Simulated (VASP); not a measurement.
# Te2Mo in VASP: further runs

The runs below take Te2Mo through single point, with PBE+D3(BJ).

All numbers are computed with VASP 6.6.1; they aren't measurements. Logs are shortened: lines on timing, memory, paths and dates and some standing lists are left out, and cuts for length are marked.

**1. The cell of the first run**

The cell holds a slab with vacuum, 3 atoms: a = 3.364 Å, b = 3.364 Å, c = 32.000 Å, α = 90.00°, β = 90.00°, γ = 120.00°.

**2. Single point, PBE+D3(BJ)**

INCAR reads:

```
SYSTEM = Te2Mo
ALGO = Normal ; DIPOL = 0.5 0.5 0.500
EDIFF = 1E-6 ; ENCUT = 400
GGA = PE ; GGA_COMPAT = .FALSE.
IDIPOL = 3 ; ISIF = 2
ISMEAR = 0 ; IVDW = 12
LASPH = .TRUE. ; LCHARG = .FALSE.
LDIPOL = .TRUE. ; LREAL = .FALSE.
LWAVE = .FALSE. ; NBANDS = 20
NELM = 120 ; NELMDL = -8
PREC = Accurate ; SIGMA = 0.02
```

KPOINTS reads:

```
k-points
0
G
  9 9 1
  0 0 0
```

POSCAR reads:

```
Te2Mo
1.0
    3.3640000000      0.0000000000      0.0000000000
   -1.6820000000      2.9133094583      0.0000000000
    0.0000000000      0.0000000000     32.0000000000
Mo Te
1 2
Direct
    0.0000000000      0.0000000000      0.5000000000
    0.3333333333      0.6666666667      0.5538125000
    0.3333333333      0.6666666667      0.4461875000
```

Potentials or basis: VASP PAW PBE potentials, release 64 (Mo_sv, Te).

Command:

```sh
cat potpaw_PBE.64/Mo_sv/POTCAR potpaw_PBE.64/Te/POTCAR > POTCAR
mpirun -np 1 vasp_std > vasp.out
```

OUTCAR:

```text
SYSTEM = Te2Mo
   EDIFF = 1E-6
   ENCUT = 400
   GGA = PE
   ISIF = 2
   ISMEAR = 0
   IVDW = 12
   LASPH = .TRUE.
   LREAL = .FALSE.
   NELM = 120
   NELMDL = -8
   PREC = Accurate
 IVDW          = 12

 ion  position               nearest neighbor table
   1  0.000  0.000  0.500-   2 2.60   3 2.60   2 2.60   3 2.60   2 2.60   3 2.60
   2  0.333  0.667  0.554-   1 2.60   1 2.60   1 2.60   3 3.44
   3  0.333  0.667  0.446-   1 2.60   1 2.60   1 2.60   2 3.44

  LATTYP: Found a hexagonal cell.
 ALAT       =     3.3640000000
 C/A-ratio  =     9.5124851367

  Lattice vectors:

 A1 = (   3.3640000000,   0.0000000000,   0.0000000000)
 A2 = (  -1.6820000000,   2.9133094583,   0.0000000000)
 A3 = (   0.0000000000,   0.0000000000,  32.0000000000)

Analysis of symmetry for initial positions (statically):
=====================================================================
 Subroutine PRICEL returns:
 Original cell was already a primitive cell.

 Routine SETGRP: Setting up the symmetry group for a
 hexagonal supercell.

 Subroutine GETGRP returns: Found 12 space group operations
 (whereof 12 operations were pure point group operations)
 out of a pool of 24 trial point group operations.

The static configuration has the point symmetry D_3h.

Analysis of symmetry for dynamics (positions and initial velocities):
=====================================================================
 Subroutine PRICEL returns:
 Original cell was already a primitive cell.

 Routine SETGRP: Setting up the symmetry group for a
 hexagonal supercell.

 Subroutine GETGRP returns: Found 12 space group operations
 (whereof 12 operations were pure point group operations)
 out of a pool of 24 trial point group operations.

The dynamic configuration has the point symmetry D_3h.

 Subroutine INISYM returns: Found 12 space group operations
 (whereof 12 operations are pure point group operations),
 and found     1 'primitive' translations

----------------------------------------------------------------------------------------

                                     Primitive cell

  volume of cell :     313.6119

  direct lattice vectors                    reciprocal lattice vectors
     3.364000000  0.000000000  0.000000000     0.297265161  0.171626120  0.000000000
    -1.682000000  2.913309458  0.000000000     0.000000000  0.343252241  0.000000000
     0.000000000  0.000000000 32.000000000     0.000000000  0.000000000  0.031250000

  length of vectors
     3.364000000  3.364000000 32.000000000     0.343252241  0.343252241  0.031250000

  position of ions in fractional coordinates (direct lattice)
     0.000000000  0.000000000  0.500000000
     0.333333333  0.666666667  0.553812500
     0.333333333  0.666666667  0.446187500

  ion indices of the primitive-cell ions
   primitive index   ion index
                 1           1
                 2           2
                 3           3

----------------------------------------------------------------------------------------

 KPOINTS: k-points

Automatic generation of k-mesh.
 Grid dimensions read from file:
 generate k-points for:    9    9    1

 Generating k-lattice:

  Cartesian coordinates                     Fractional coordinates (reciprocal lattice)
     0.033029462  0.019069569  0.000000000     0.111111111  0.000000000  0.000000000
     0.000000000  0.038139138  0.000000000     0.000000000  0.111111111  0.000000000
     0.000000000  0.000000000  0.031250000     0.000000000  0.000000000  1.000000000

  Length of vectors
     0.038139138  0.038139138  0.031250000

  Shift w.r.t. Gamma in fractional coordinates (k-lattice)
     0.000000000  0.000000000  0.000000000

 Subroutine IBZKPT returns following result:
 ===========================================

 Found     12 irreducible k-points:

 Following reciprocal coordinates:
            Coordinates               Weight
  0.000000  0.000000  0.000000      1.000000
  0.111111  0.000000  0.000000      6.000000
  0.222222 -0.000000  0.000000      6.000000
  0.333333  0.000000  0.000000      6.000000
  0.444444 -0.000000  0.000000      6.000000
  0.111111  0.111111  0.000000      6.000000
  0.222222  0.111111  0.000000     12.000000
  0.333333  0.111111  0.000000     12.000000
  0.444444  0.111111  0.000000      6.000000
  0.222222  0.222222  0.000000      6.000000
  0.333333  0.222222  0.000000     12.000000
  0.333333  0.333333  0.000000      2.000000
   k-points           NKPTS =     12   k-points in BZ     NKDIM =     12   number of bands    NBANDS=     20
   number of dos      NEDOS =    301   number of ions     NIONS =      3
   total plane-waves  NPLWV = 120960
   dimension x,y,z NGX =    24 NGY =   24 NGZ =  210
   dimension x,y,z NGXF=    48 NGYF=   48 NGZF=  420
   ions per type =               1   2
   NGX,Y,Z   is equivalent  to a cutoff of  11.86, 11.86, 10.91 a.u.
   NGXF,Y,Z  is equivalent  to a cutoff of  23.72, 23.72, 21.82 a.u.
 SYSTEM =  Te2Mo
   PREC   = accura    normal or accurate (medium, high low for compatibility)
   ISTART =      0    job   : 0-new  1-cont  2-samecut
   ICHARG =      2    charge: 1-file 2-atom 10-const
   ISPIN  =      1    spin polarized calculation?
   LNONCOLLINEAR =      F non collinear calculations
   LSORBIT =      F    spin-orbit coupling
   LASPH  =      T    aspherical Exc in radial PAW
   ENCUT  =  400.0 eV  29.40 Ry    5.42 a.u.   5.49  5.49 52.18*2*pi/ulx,y,z
   NELM   =    120;   NELMIN=  2; NELMDL= -8     # of ELM steps
   EDIFF  = 0.1E-05   stopping-criterion for ELM
   LREAL  =      F    real-space projection
   EDIFFG = 0.1E-04   stopping-criterion for IOM
   NSW    =      0    number of steps for IOM
   IBRION =     -1    ionic relax: 0-MD 1-quasi-New 2-CG
   NFREE  =      0    steps in history (QN), initial steepest desc. (CG)
   ISIF   =      2    stress and relaxation
   ISYM   =      2    0-nonsym 1-usesym 2-fastsym
   POTIM  = 0.5000    time-step for ionic-motion
   TEBEG  =    0.0;   TEEND  =   0.0 temperature during run
   PSTRESS=    0.0 pullay stress
   NELECT =      26.0000    total number of electrons
   NUPDOWN=      -1.0000    fix difference up-down
   EMIN   =  10.00;   EMAX   =-10.00  energy-range for DOS
   EFERMI =   0.00;   METHOD = LEGACY
   ISMEAR =     0;   SIGMA  =   0.02  broadening in eV -4-tet -1-fermi 0-gaus
   EFERMI_NEDOS =   21; number of points for ismear=-14 and -15
   IALGO  =     38    algorithm
   IMIX   =      4    mixing-type and parameters
     AMIX     =   0.40;   BMIX     =  1.00
     AMIX_MAG =   1.60;   BMIX_MAG =  1.00
  volume/ion in A,a.u.               =     104.54       705.45
  Fermi-wavevector in a.u.,A,eV,Ry     =   0.713841  1.348965  6.933115  0.509570
  Thomas-Fermi vector in A             =   1.801585
   LORBIT       =      0    0 simple, 1 ext, 2 COOP (PROOUT), +10 PAW based schemes
   GGA     = PE    functional components
   LHFCALC =     F    Hartree Fock is set to
   AEXX    =    0.0000 exact exchange contribution
   IVDW    =    12    specifies the selected vdW correction
   LEPSILON=     F    determine dielectric tensor
   LRPA    =     F    only Hartree local field effects (RPA)
 non-spin polarized calculation
 Gauss-broadening in eV      SIGMA  =   0.02
  energy-cutoff  :      400.00
  volume of cell :      313.61
 maximum number of plane-waves:      5793
 NGX is ok and might be reduce to    24
   NGX = 11   NGY = 11   NGZ =105

 dipolmoment           0.000000      0.000000      0.000000 electrons x Angstroem

 number of electron      25.9999998 magnetization

 dipolmoment           0.000000      0.000000     -0.000000 electrons x Angstroem

 Free energy of the ion-electron system (eV)
  ---------------------------------------------------
  ext. energy  EPLUGINS =         0.00000000
  ---------------------------------------------------
  free energy    TOTEN  =       -17.38277214 eV

  energy without entropy =      -17.38277214  energy(sigma->0) =      -17.38277214

 E-fermi :  -1.8029     XC(G=0):  -2.7244

 val. band max:       -1.9392561352   @ k =   0.3333   0.3333   0.0000
 cond. band min:      -0.5403356978   @ k =   0.3333   0.3333   0.0000
 fundamental gap:      1.3989204373
 Fermi energy:        -1.8029275278

 k-point     1 :       0.0000    0.0000    0.0000
  band No.  band energies     occupation
      1     -62.2838      2.00000
      2     -36.5949      2.00000
      3     -36.3511      2.00000
      4     -36.3511      2.00000
      5     -15.3087      2.00000
      6     -14.0551      2.00000
[... 12 lines left out ...]
     19       2.6099      0.00000
     20       3.1249      0.00000

 k-point     2 :       0.1111    0.0000    0.0000
  band No.  band energies     occupation
      1     -62.2814      2.00000
      2     -36.5881      2.00000
      3     -36.3786      2.00000
      4     -36.3573      2.00000
      5     -15.0992      2.00000
      6     -13.9200      2.00000
[... 12 lines left out ...]
     19       2.8429      0.00000
     20       3.3460      0.00000

 k-point     3 :       0.2222   -0.0000    0.0000
  band No.  band energies     occupation
      1     -62.2754      2.00000
      2     -36.5711      2.00000
      3     -36.4473      2.00000
      4     -36.3727      2.00000
      5     -14.5036      2.00000
      6     -13.5360      2.00000
[... 12 lines left out ...]
     19       3.5073      0.00000
     20       3.9924      0.00000

 k-point     4 :       0.3333    0.0000    0.0000
  band No.  band energies     occupation
      1     -62.2687      2.00000
      2     -36.5518      2.00000
      3     -36.5247      2.00000
      4     -36.3902      2.00000
      5     -13.6437      2.00000
      6     -12.9913      2.00000
[... 153 lines left out ...]
 k-point    11 :       0.3333    0.2222    0.0000
  band No.  band energies     occupation
      1     -62.2623      2.00000
      2     -36.5477      2.00000
      3     -36.5335      2.00000
      4     -36.4564      2.00000
      5     -12.5531      2.00000
      6     -12.3008      2.00000
[... 12 lines left out ...]
     19       4.9330      0.00000
     20       5.4916      0.00000

 k-point    12 :       0.3333    0.3333    0.0000
  band No.  band energies     occupation
      1     -62.2611      2.00000
      2     -36.5301      2.00000
      3     -36.5281      2.00000
      4     -36.4929      2.00000
      5     -12.3179      2.00000
      6     -12.1421      2.00000
[... 12 lines left out ...]
     19       3.6484      0.00000
     20       5.7899      0.00000

------------------------ aborting loop because EDIFF is reached ----------------------------------------

 vacuum level on the upper side and lower side of the slab       (xc-potential included)        -0.060        -0.060

 Edisp (eV)   -1.33415

 E8    (eV) :    -0.6499

  FORCE on cell =-STRESS in cart. coord.  units (eV):
  Direction    XX          YY          ZZ          XY          YZ          ZX
  --------------------------------------------------------------------------------------
  -------------------------------------------------------------------------------------
  Total       6.70473     6.70473     8.80673     0.00000     0.00000     0.00000
  in kB      34.25303    34.25303    44.99173     0.00000     0.00000     0.00000
  external pressure =       37.83 kB  Pullay stress =        0.00 kB

 VOLUME and BASIS-vectors are now :
 -----------------------------------------------------------------------------
  energy-cutoff  :      400.00
  volume of cell :      313.61
      direct lattice vectors                 reciprocal lattice vectors
     3.364000000  0.000000000  0.000000000     0.297265161  0.171626120  0.000000000
    -1.682000000  2.913309458  0.000000000     0.000000000  0.343252241  0.000000000
     0.000000000  0.000000000 32.000000000     0.000000000  0.000000000  0.031250000

 POSITION                                       TOTAL-FORCE (eV/Angst)
 -----------------------------------------------------------------------------------
      0.00000      0.00000     16.00000        -0.000000     -0.000000      0.000000
     -0.00000      1.94221     17.72200        -0.000000      0.000000      2.591616
     -0.00000      1.94221     14.27800         0.000000      0.000000     -2.591616
 -----------------------------------------------------------------------------------
    total drift:                                0.000000     -0.000000     -0.000000

  FREE ENERGIE OF THE ION-ELECTRON SYSTEM (eV)
  ---------------------------------------------------
  free  energy   TOTEN  =       -18.7169257110 eV

  energy  without entropy=      -18.7169257110  energy(sigma->0) =      -18.71692571

 vacuum level on the upper side and lower side of the slab         3.065         3.065
```

Run time: 78 s. Hardware: 1 thread of Intel Xeon 8481C, shared host; peak memory 0.36 GiB.

What came out:

| Quantity | Value |
| --- | --- |
| Free energy | -18.7169 eV |
| Largest force | 2.592 eV/Å |
| Band gap on the k mesh | 1.40 eV |
| Dispersion energy per atom | -0.445 eV |

Forces in eV/Å, atoms in the order of the input:
```
Mo   0.000  0.000  0.000
Te   0.000  0.000  2.592
Te   0.000  0.000 -2.592
```

Levels at points of the mesh, in eV from the valence-band top:
| k point | band 9 | band 10 | band 11 | band 12 | band 13 | band 14 | band 15 | band 16 | band 17 | band 18 |
| --- | --- | --- | --- | --- | --- | --- | --- | --- | --- | --- |
| (0.00, 0.00, 0.00) | -1.87 | -1.84 | -0.88 | -0.88 | -0.62 | 3.93 | 3.93 | 4.38 | 4.41 | 4.41 |

Caveat: spin-orbit coupling is left out, which moves the levels of the heavy elements.

[end of part 1 of 3]
